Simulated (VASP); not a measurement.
# MgI2 in VASP: single point with PBEsol+D4

Aim: the single point of MgI2 with PBEsol+D4.

All numbers are computed with VASP 6.6.1; they aren't measurements. Logs are shortened: lines on timing, memory, paths and dates and some standing lists are left out, and cuts for length are marked.

## 1. The cell of the first run

The cell holds a sheet with vacuum, 3 atoms: a = 4.095 Å, b = 4.095 Å, c = 30.600 Å, α = 90.00°, β = 90.00°, γ = 120.00°.

## 2. Single point, PBEsol+D4

File INCAR:

```
PREC     = Accurate       # precision mode
ENCUT    = 520            # plane-wave cutoff, eV
EDIFF    = 1E-6           # SCF threshold, eV
ISMEAR   = 0              # smearing method
SIGMA    = 0.03           # smearing width, eV
LREAL    = F              # projectors in reciprocal space
LASPH    = T              # aspherical terms in the spheres
NELM     = 120            # most SCF steps
ALGO     = Normal         # electronic algorithm
ISIF     = 2              # what is computed and relaxed
LWAVE    = F              # write WAVECAR
LCHARG   = F              # write CHGCAR
LDIPOL   = T            
IDIPOL   = 3            
DIPOL    = 0.5 0.5 0.284
GGA      = PS             # functional
IVDW     = 13             # dispersion correction
NBANDS   = 15             # bands
GGA_COMPAT= F            
NELMDL   = -8
```

File KPOINTS:

```
regular mesh
0
Gamma
  12 12 1
```

File POSCAR:

```
MgI2
1.0
    4.0953708772      0.0000000000      0.0000000000
   -2.0476854386      3.5466952175      0.0000000000
    0.0000000000      0.0000000000     30.5999999982
I Mg
2 1
Direct
    0.3333333333      0.6666666667      0.2296122070
    0.6666666667      0.3333333333      0.3390152440
    0.0000000000      0.0000000000      0.2843137255
```

Potentials or basis: VASP PAW PBE potentials, release 64 (I, Mg).

Launch:

```bash
$ cat potpaw_PBE.64/I/POTCAR potpaw_PBE.64/Mg/POTCAR > POTCAR
$ mpirun -np 1 vasp_std > vasp.out
```

OUTCAR:

```text
PREC = Accurate
   ENCUT = 520
   EDIFF = 1E-6
   ISMEAR = 0
   LREAL = F
   LASPH = T
   NELM = 120
   ISIF = 2
   GGA = PS
   IVDW = 13
   NELMDL = -8

 ion  position               nearest neighbor table
   1  0.333  0.667  0.230-   3 2.90   3 2.90   3 2.90
   2  0.667  0.333  0.339-   3 2.90   3 2.90   3 2.90
   3  0.000  0.000  0.284-   1 2.90   2 2.90   1 2.90   2 2.90   1 2.90   2 2.90

  LATTYP: Found a hexagonal cell.
 ALAT       =     4.0953708772
 C/A-ratio  =     7.4718507592

  Lattice vectors:

 A1 = (   4.0953708772,   0.0000000000,   0.0000000000)
 A2 = (  -2.0476854386,   3.5466952175,   0.0000000000)
 A3 = (   0.0000000000,   0.0000000000,  30.5999999982)

Analysis of symmetry for initial positions (statically):
=====================================================================
 Subroutine PRICEL returns:
 Original cell was already a primitive cell.

 Routine SETGRP: Setting up the symmetry group for a
 hexagonal supercell.

 Subroutine GETGRP returns: Found 12 space group operations
 (whereof  6 operations were pure point group operations)
 out of a pool of 24 trial point group operations.

The static configuration has the point symmetry C_3v.
 The point group associated with its full space group is D_3d.

Analysis of symmetry for dynamics (positions and initial velocities):
=====================================================================
 Subroutine PRICEL returns:
 Original cell was already a primitive cell.

 Routine SETGRP: Setting up the symmetry group for a
 hexagonal supercell.

 Subroutine GETGRP returns: Found 12 space group operations
 (whereof  6 operations were pure point group operations)
 out of a pool of 24 trial point group operations.

The dynamic configuration has the point symmetry C_3v.
 The point group associated with its full space group is D_3d.

 Subroutine INISYM returns: Found 12 space group operations
 (whereof  6 operations are pure point group operations),
 and found     1 'primitive' translations

----------------------------------------------------------------------------------------

                                     Primitive cell

  volume of cell :     444.4660

  direct lattice vectors                    reciprocal lattice vectors
     4.095370877  0.000000000  0.000000000     0.244178129  0.140976309  0.000000000
    -2.047685439  3.546695217  0.000000000     0.000000000  0.281952617  0.000000000
     0.000000000  0.000000000 30.599999998     0.000000000  0.000000000  0.032679739

  length of vectors
     4.095370877  4.095370877 30.599999998     0.281952617  0.281952617  0.032679739

  position of ions in fractional coordinates (direct lattice)
     0.333333333  0.666666667  0.229612207
     0.666666667  0.333333333  0.339015244
     0.000000000  0.000000000  0.284313725

  ion indices of the primitive-cell ions
   primitive index   ion index
                 1           1
                 2           2
                 3           3

----------------------------------------------------------------------------------------

 KPOINTS: regular mesh

Automatic generation of k-mesh.
 Grid dimensions read from file:
 generate k-points for:   12   12    1

 Generating k-lattice:

  Cartesian coordinates                     Fractional coordinates (reciprocal lattice)
     0.020348177  0.011748026  0.000000000     0.083333333  0.000000000  0.000000000
     0.000000000  0.023496051  0.000000000     0.000000000  0.083333333  0.000000000
     0.000000000  0.000000000  0.032679739     0.000000000  0.000000000  1.000000000

  Length of vectors
     0.023496051  0.023496051  0.032679739

  Shift w.r.t. Gamma in fractional coordinates (k-lattice)
     0.000000000  0.000000000  0.000000000

 Subroutine IBZKPT returns following result:
 ===========================================

 Found     19 irreducible k-points:

 Following reciprocal coordinates:
            Coordinates               Weight
  0.000000  0.000000  0.000000      1.000000
  0.083333 -0.000000  0.000000      6.000000
  0.166667 -0.000000  0.000000      6.000000
  0.250000 -0.000000  0.000000      6.000000
  0.333333 -0.000000  0.000000      6.000000
  0.416667 -0.000000  0.000000      6.000000
[... 11 lines left out ...]
  0.333333  0.250000  0.000000     12.000000
  0.333333  0.333333  0.000000      2.000000
   k-points           NKPTS =     19   k-points in BZ     NKDIM =     19   number of bands    NBANDS=     15
   number of dos      NEDOS =    301   number of ions     NIONS =      3
   total plane-waves  NPLWV = 216000
   dimension x,y,z NGX =    30 NGY =   30 NGZ =  240
   dimension x,y,z NGXF=    60 NGYF=   60 NGZF=  480
   ions per type =               2   1
   NGX,Y,Z   is equivalent  to a cutoff of  12.18, 12.18, 13.04 a.u.
   NGXF,Y,Z  is equivalent  to a cutoff of  24.36, 24.36, 26.08 a.u.
 SYSTEM =  unknown system
   PREC   = accura    normal or accurate (medium, high low for compatibility)
   ISTART =      0    job   : 0-new  1-cont  2-samecut
   ICHARG =      2    charge: 1-file 2-atom 10-const
   ISPIN  =      1    spin polarized calculation?
   LNONCOLLINEAR =      F non collinear calculations
   LSORBIT =      F    spin-orbit coupling
   LASPH  =      T    aspherical Exc in radial PAW
   ENCUT  =  520.0 eV  38.22 Ry    6.18 a.u.   7.61  7.61 56.90*2*pi/ulx,y,z
   NELM   =    120;   NELMIN=  2; NELMDL= -8     # of ELM steps
   EDIFF  = 0.1E-05   stopping-criterion for ELM
   LREAL  =      F    real-space projection
[... 7 lines left out ...]
   TEBEG  =    0.0;   TEEND  =   0.0 temperature during run
   PSTRESS=    0.0 pullay stress
   NELECT =      16.0000    total number of electrons
   NUPDOWN=      -1.0000    fix difference up-down
   EMIN   =  10.00;   EMAX   =-10.00  energy-range for DOS
   EFERMI =   0.00;   METHOD = LEGACY
   ISMEAR =     0;   SIGMA  =   0.03  broadening in eV -4-tet -1-fermi 0-gaus
   EFERMI_NEDOS =   21; number of points for ismear=-14 and -15
   IALGO  =     38    algorithm
   IMIX   =      4    mixing-type and parameters
     AMIX     =   0.40;   BMIX     =  1.00
     AMIX_MAG =   1.60;   BMIX_MAG =  1.00
  volume/ion in A,a.u.               =     148.16       999.80
  Fermi-wavevector in a.u.,A,eV,Ry     =   0.540549  1.021490  3.975535  0.292194
  Thomas-Fermi vector in A             =   1.567731
   LORBIT       =      0    0 simple, 1 ext, 2 COOP (PROOUT), +10 PAW based schemes
   GGA     = PS    functional components
   LHFCALC =     F    Hartree Fock is set to
   AEXX    =    0.0000 exact exchange contribution
   IVDW    =    13    specifies the selected vdW correction
   LEPSILON=     F    determine dielectric tensor
   LRPA    =     F    only Hartree local field effects (RPA)
 non-spin polarized calculation
 Gauss-broadening in eV      SIGMA  =   0.03
  energy-cutoff  :      520.00
  volume of cell :      444.47
 maximum number of plane-waves:     12039
   NGX = 15   NGY = 15   NGZ =113

 dipolmoment           0.000000      0.000000     -0.000001 electrons x Angstroem

 number of electron      15.9999999 magnetization

 dipolmoment           0.000000      0.000000      0.000003 electrons x Angstroem

 Free energy of the ion-electron system (eV)
  ---------------------------------------------------
  ext. energy  EPLUGINS =         0.00000000
  ---------------------------------------------------
  free energy    TOTEN  =        -8.39867556 eV

  energy without entropy =       -8.39867556  energy(sigma->0) =       -8.39867556

 E-fermi :  -4.1810     XC(G=0):  -2.1952

 val. band max:       -4.3571055710   @ k =   0.0000   0.0000   0.0000
 cond. band min:      -0.7669811635   @ k =   0.5000  -0.0000   0.0000
 fundamental gap:      3.5901244075
 Fermi energy:        -4.1809663177

 k-point     1 :       0.0000    0.0000    0.0000
  band No.  band energies     occupation
      1     -16.4301      2.00000
      2     -15.8794      2.00000
      3      -7.5676      2.00000
      4      -5.1668      2.00000
      5      -4.6442      2.00000
      6      -4.6442      2.00000
      7      -4.3571      2.00000
      8      -4.3571      2.00000
      9      -0.2574      0.00000
     10       0.4790      0.00000
     11       1.6346      0.00000
     12       1.6733      0.00000
     13       2.0381      0.00000
     14       2.3299      0.00000
     15       2.3751      0.00000

 k-point     2 :       0.0833   -0.0000    0.0000
  band No.  band energies     occupation
      1     -16.3919      2.00000
      2     -15.8545      2.00000
      3      -7.5311      2.00000
      4      -5.2289      2.00000
      5      -4.8908      2.00000
      6      -4.7398      2.00000
      7      -4.6228      2.00000
      8      -4.3765      2.00000
      9       0.0157      0.00000
     10       0.7957      0.00000
     11       1.6441      0.00000
     12       1.6758      0.00000
     13       2.0658      0.00000
     14       2.3186      0.00000
     15       2.3946      0.00000
[... 275 lines left out ...]
      3      -7.7384      2.00000
      4      -7.1098      2.00000
      5      -6.7450      2.00000
      6      -6.2202      2.00000
      7      -5.3790      2.00000
      8      -5.1126      2.00000
      9       0.0483      0.00000
     10       1.7873      0.00000
     11       2.1323      0.00000
     12       2.8690      0.00000
     13       3.3337      0.00000
     14       4.0290      0.00000
     15       4.0864      0.00000

 k-point    19 :       0.3333    0.3333    0.0000
  band No.  band energies     occupation
      1     -15.5495      2.00000
      2     -15.5495      2.00000
      3      -7.6535      2.00000
      4      -6.9784      2.00000
      5      -6.9784      2.00000
      6      -6.4710      2.00000
      7      -5.2436      2.00000
      8      -5.2436      2.00000
      9       0.0555      0.00000
     10       1.9612      0.00000
     11       1.9612      0.00000
     12       3.6671      0.00000
     13       3.6880      0.00000
     14       4.0439      0.00000
     15       4.0439      0.00000

------------------------ aborting loop because EDIFF is reached ----------------------------------------

 vacuum level on the upper side and lower side of the slab       (xc-potential included)        -0.006        -0.006

  DFT-D4 for vdW energy calculation

  Edisp (eV):   -0.35217

  FORCE on cell =-STRESS in cart. coord.  units (eV):
  Direction    XX          YY          ZZ          XY          YZ          ZX
  --------------------------------------------------------------------------------------
  -------------------------------------------------------------------------------------
  Total      -0.01323    -0.01323    -0.01364    -0.00000     0.00000    -0.00000
  in kB      -0.04770    -0.04770    -0.04915    -0.00000     0.00000    -0.00000
  external pressure =       -0.05 kB  Pullay stress =        0.00 kB

 VOLUME and BASIS-vectors are now :
 -----------------------------------------------------------------------------
  energy-cutoff  :      520.00
  volume of cell :      444.47
      direct lattice vectors                 reciprocal lattice vectors
     4.095370877  0.000000000  0.000000000     0.244178129  0.140976309  0.000000000
    -2.047685439  3.546695217  0.000000000     0.000000000  0.281952617  0.000000000
     0.000000000  0.000000000 30.599999998     0.000000000  0.000000000  0.032679739

 POSITION                                       TOTAL-FORCE (eV/Angst)
 -----------------------------------------------------------------------------------
     -0.00000      2.36446      7.02613         0.000000     -0.000000      0.004440
      2.04769      1.18223     10.37387        -0.000000      0.000000     -0.004440
      0.00000      0.00000      8.70000         0.000000      0.000000      0.000000
 -----------------------------------------------------------------------------------
    total drift:                               -0.000000      0.000000      0.000020

  FREE ENERGIE OF THE ION-ELECTRON SYSTEM (eV)
  ---------------------------------------------------
  free  energy   TOTEN  =        -8.7508490444 eV

  energy  without entropy=       -8.7508490444  energy(sigma->0) =       -8.75084904

 vacuum level on the upper side and lower side of the slab         1.956         1.957
```

Wall time 5.3 min (1 thread of Intel Xeon (Emerald Rapids), shared host); peak memory 0.56 GiB.

Results:

```yaml
Free_energy: -8.7508 eV
Largest_force: 0.004 eV/Å
Band_gap_on_the_k_mesh: 3.59 eV (least direct gap 4.10 eV)
Dispersion_energy_per_atom: -0.117 eV
```

Forces on the atoms (eV/Å):
```
I    0.000  0.000  0.004
I    0.000  0.000 -0.004
Mg   0.000  0.000  0.000
```

Caveat: the PAW data sets were made with another functional, which shifts forces and pressure a little; spin-orbit coupling is left out, which moves the levels of the heavy elements.
